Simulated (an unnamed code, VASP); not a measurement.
## One calculation of SnSe2, two programs

```
Sn Se
1.0
     3.68179    0.00000    0.00000
    -1.84089    3.18852    0.00000
     0.00000    0.00000   30.06503
Sn Se
1 2
Direct
  0.00000 0.00000 0.29935
  0.33333 0.66667 0.35329
  0.66667 0.33333 0.24541
```

Change from the starting cell: hydrostatic strain -4.0%.

Alike in both runs: task single point; functional r2SCAN; k mesh 12 × 12 × 1; occupations fermi-dirac, width 0.02 eV; non-collinear spin, spin-orbit coupling.

|  | VASP | unnamed code |
| --- | --- | --- |
| version | VASP 6.6.1 | unnamed code |
| potentials or method | VASP PAW PBE potentials, release 64 (Sn_d, Se) | plane waves, PAW |
| plane-wave cutoff (eV) | 440 | 500 |
| valence electrons in the cell | 26 | 46 |

The unnamed code gave:

- rms of the force components (eV/Å): 0.003

**Question.** Which values does VASP return?

**Answer.** rms of the force components (eV/Å): 0.013.

VASP's potentials were made for PBE, not for r2SCAN. Atom by atom the forces differ by 0.009 eV/Å (rms over components). VASP's potentials hold 26 valence electrons a cell and the unnamed code's 46, so a difference there can come from the potentials and not from the codes.

How long it took:

- unnamed code: 11 s of wall time on 1 NVIDIA H100 GPU, with 2 threads of an AMD EPYC 7R13 (Zen 3).

Each time is that of a single run on a shared host, so it is rough. A time includes anything else that the run computed. The unnamed code was a development build.
